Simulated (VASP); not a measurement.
# MgO2 (R-3m) in VASP: single point with r2SCAN

Aim: the single point of MgO2 with r2SCAN.

All numbers are computed with VASP 6.6.1; they aren't measurements. Logs are shortened: lines on timing, memory, paths and dates and some standing lists are left out, and cuts for length are marked.

### 1 The cell of the first run

It takes space group R-3m (No. 166, trigonal). The conventional cell has a = 3.210 Å, b = 3.210 Å, c = 10.482 Å, α = 90.00°, β = 90.00°, γ = 120.00°. Mg (site symmetry -3m) has 6 O at 2.11 Å within 2.8 Å. Within 2.0 Å of O (site symmetry 3m) lie 1 O at 1.49 Å.

### 2 Single point, r2SCAN

File POSCAR:

```
MgO2
1.0
    1.6047610160      0.9265092046      3.4939788749
   -1.6047610160      0.9265092046      3.4939788749
    0.0000000000     -1.8530184092      3.4939788749
Mg O
1 2
Direct
    0.0000000000      0.0000000000      0.0000000000
    0.5712140000      0.5712140000      0.5712140000
    0.4287860000      0.4287860000      0.4287860000
```

File INCAR.step1:

```
SYSTEM = MgO2
PREC = Accurate ; ENCUT = 660
ISMEAR = 0 ; SIGMA = 0.01
LREAL = .False. ; LASPH = .True.
NELM = 120 ; NBANDS = 14
GGA = PE ; ALGO = Normal
EDIFF = 1E-5 ; LWAVE = .True.
LCHARG = .False. ; GGA_COMPAT = .False.
```

File INCAR.step2:

```
SYSTEM = MgO2
PREC = Accurate ; ENCUT = 660
EDIFF = 1E-6 ; ISMEAR = 0
SIGMA = 0.01 ; LREAL = .False.
LASPH = .True. ; NELM = 120
ALGO = Normal ; ISIF = 2
LWAVE = .False. ; LCHARG = .False.
METAGGA = R2SCAN ; LMIXTAU = .True.
NBANDS = 14 ; ISTART = 1
GGA_COMPAT = .False.
```

File KPOINTS:

```
regular mesh
0
Gamma
  10 10 10
  0 0 0
```

Potentials or basis: VASP PAW PBE potentials, release 64 (Mg, O).

Command:

```sh
$ cat potpaw_PBE.64/Mg/POTCAR potpaw_PBE.64/O/POTCAR > POTCAR
$ cp INCAR.step1 INCAR
$ mpirun -np 1 vasp_std > vasp.out
$ cp INCAR.step2 INCAR
$ mpirun -np 1 vasp_std > vasp.out
```

OUTCAR:

```text
SYSTEM = MgO2
   PREC = Accurate
   ENCUT = 660
   EDIFF = 1E-6
   ISMEAR = 0
   LREAL = .False.
   LASPH = .True.
   NELM = 120
   ISIF = 2
   METAGGA = R2SCAN
   ISTART = 1

 ion  position               nearest neighbor table
   1  0.000  0.000  0.000-   2 2.11   2 2.11   3 2.11   3 2.11   2 2.11   3 2.11
   2  0.571  0.571  0.571-   3 1.49   1 2.11   1 2.11   1 2.11
   3  0.429  0.429  0.429-   2 1.49   1 2.11   1 2.11   1 2.11

  LATTYP: Found a trigonal (rhomboedric) cell.
 ALAT       =     3.9549419216
 COS(alpha) =     0.6707160928

  Lattice vectors:

 A1 = (   1.6047610160,   0.9265092046,   3.4939788749)
 A2 = (  -1.6047610160,   0.9265092046,   3.4939788749)
 A3 = (   0.0000000000,  -1.8530184092,   3.4939788749)

Analysis of symmetry for initial positions (statically):
=====================================================================
 Subroutine PRICEL returns:
 Original cell was already a primitive cell.

 Routine SETGRP: Setting up the symmetry group for a
 trigonal (rhombohedral) supercell.

 Subroutine GETGRP returns: Found 12 space group operations
 (whereof 12 operations were pure point group operations)
 out of a pool of 12 trial point group operations.

The static configuration has the point symmetry D_3d.

Analysis of symmetry for dynamics (positions and initial velocities):
=====================================================================
 Subroutine PRICEL returns:
 Original cell was already a primitive cell.

 Routine SETGRP: Setting up the symmetry group for a
 trigonal (rhombohedral) supercell.

 Subroutine GETGRP returns: Found 12 space group operations
 (whereof 12 operations were pure point group operations)
 out of a pool of 12 trial point group operations.

The dynamic configuration has the point symmetry D_3d.

 Subroutine INISYM returns: Found 12 space group operations
 (whereof 12 operations are pure point group operations),
 and found     1 'primitive' translations

----------------------------------------------------------------------------------------

                                     Primitive cell

  volume of cell :      31.1696

  direct lattice vectors                    reciprocal lattice vectors
     1.604761016  0.926509205  3.493978875     0.311572873  0.179886682  0.095402218
    -1.604761016  0.926509205  3.493978875    -0.311572873  0.179886682  0.095402218
     0.000000000 -1.853018409  3.493978875     0.000000000 -0.359773364  0.095402218

  length of vectors
     3.954941922  3.954941922  3.954941922     0.372207545  0.372207545  0.372207545

[... 95 lines left out ...]
   EMIN   =  10.00;   EMAX   =-10.00  energy-range for DOS
   EFERMI =   0.00;   METHOD = LEGACY
   ISMEAR =     0;   SIGMA  =   0.01  broadening in eV -4-tet -1-fermi 0-gaus
   EFERMI_NEDOS =   21; number of points for ismear=-14 and -15
   IALGO  =     38    algorithm
   IMIX   =      4    mixing-type and parameters
     AMIX     =   0.40;   BMIX     =  1.00
     AMIX_MAG =   1.60;   BMIX_MAG =  1.00
  volume/ion in A,a.u.               =      10.39        70.11
  Fermi-wavevector in a.u.,A,eV,Ry     =   1.253739  2.369222 21.386457  1.571860
  Thomas-Fermi vector in A             =   2.387577
   LORBIT       =      0    0 simple, 1 ext, 2 COOP (PROOUT), +10 PAW based schemes
   METAGGA = R2SCAN    functional components
   LHFCALC =     F    Hartree Fock is set to
   AEXX    =    0.0000 exact exchange contribution
   IVDW    =     0    specifies the selected vdW correction
   LEPSILON=     F    determine dielectric tensor
   LRPA    =     F    only Hartree local field effects (RPA)
 non-spin polarized calculation
 Gauss-broadening in eV      SIGMA  =   0.01
  energy-cutoff  :      660.00
  volume of cell :       31.17
 maximum number of plane-waves:      1222
 NGX is ok and might be reduce to    36

 number of electron      14.0000001 magnetization

 Free energy of the ion-electron system (eV)
  ---------------------------------------------------
  ext. energy  EPLUGINS =         0.00000000
  ---------------------------------------------------
  free energy    TOTEN  =       -21.55950444 eV

  energy without entropy =      -21.55950444  energy(sigma->0) =      -21.55950444

 E-fermi :   2.2613     XC(G=0): -10.7481

 val. band max:        2.2215270773   @ k =   0.5000   0.5000   0.5000
 cond. band min:       5.1397196267   @ k =   0.5000   0.5000   0.5000
 fundamental gap:      2.9181925495
 Fermi energy:         2.2612924480

 k-point     1 :       0.0000    0.0000    0.0000
  band No.  band energies     occupation
      1     -20.0416      2.00000
      2     -13.2099      2.00000
      3      -5.3158      2.00000
      4      -1.1946      2.00000
      5      -1.1946      2.00000
      6       1.4001      2.00000
      7       1.4001      2.00000
      8       7.5167      0.00000
      9       7.8041      0.00000
     10      15.3494      0.00000
     11      17.4244      0.00000
     12      18.0407      0.00000
     13      18.0407      0.00000
     14      19.9592      0.00000
[... 377 lines left out ...]
      1     -19.5495      2.00000
      2     -13.7674      2.00000
      3      -4.1081      2.00000
      4      -2.8187      2.00000
      5      -2.0777      2.00000
      6       0.3655      2.00000
      7       1.8782      2.00000
      8       6.7019      0.00000
      9      11.0337      0.00000
     10      13.7388      0.00000
     11      15.1196      0.00000
     12      17.1962      0.00000
     13      18.9359      0.00000
     14      21.5024      0.00000

 [... further k-points ...]

------------------------ aborting loop because EDIFF is reached ----------------------------------------

  FORCE on cell =-STRESS in cart. coord.  units (eV):
  Direction    XX          YY          ZZ          XY          YZ          ZX
  --------------------------------------------------------------------------------------
  -------------------------------------------------------------------------------------
  Total       -1.2046423     -1.2046423     -1.1185523      0.0000000      0.0000000      0.0000000
  in kB      -61.9208729    -61.9208729    -57.4956827      0.0000000      0.0000000      0.0000000
  external PRESSURE =     -60.4458095 kB  Pullay stress =       0.0000000 kB

 VOLUME and BASIS-vectors are now :
 -----------------------------------------------------------------------------
  energy-cutoff  :      660.00
  volume of cell :       31.17
      direct lattice vectors                 reciprocal lattice vectors
     1.604761016  0.926509205  3.493978875     0.311572873  0.179886682  0.095402218
    -1.604761016  0.926509205  3.493978875    -0.311572873  0.179886682  0.095402218
     0.000000000 -1.853018409  3.493978875     0.000000000 -0.359773364  0.095402218

 POSITION                                       TOTAL-FORCE (eV/Angst)
 -----------------------------------------------------------------------------------
      0.00000      0.00000      0.00000         0.000000      0.000000      0.000000
      0.00000      0.00000      5.98743         0.000000      0.000000      0.025999
      0.00000      0.00000      4.49451         0.000000     -0.000000     -0.025999
 -----------------------------------------------------------------------------------
    total drift:                               -0.000000      0.000000      0.000000

  FREE ENERGIE OF THE ION-ELECTRON SYSTEM (eV)
  ---------------------------------------------------
  free  energy   TOTEN  =       -21.5595044404 eV

  energy  without entropy=      -21.5595044404  energy(sigma->0) =      -21.55950444
```

It took 4.6 min on 1 thread of Intel Xeon (Emerald Rapids), shared host; peak memory 0.26 GiB.

What came out:

```yaml
Free_energy: -21.5595 eV
Pressure: -6.0 GPa
Largest_force: 0.026 eV/Å
Band_gap_on_the_k_mesh: 2.92 eV
```

Forces on the atoms (eV/Å):
```
Mg   0.000  0.000  0.000
O    0.000  0.000  0.026
O    0.000  0.000 -0.026
```

Stress tensor (GPa, compression positive):
```
-6.19  0.00  0.00
 0.00 -6.19  0.00
 0.00  0.00 -5.75
```

Caveat: the cell stands under tension; the PAW data sets were made with another functional, which shifts forces and pressure a little. A k mesh can miss the band edges.
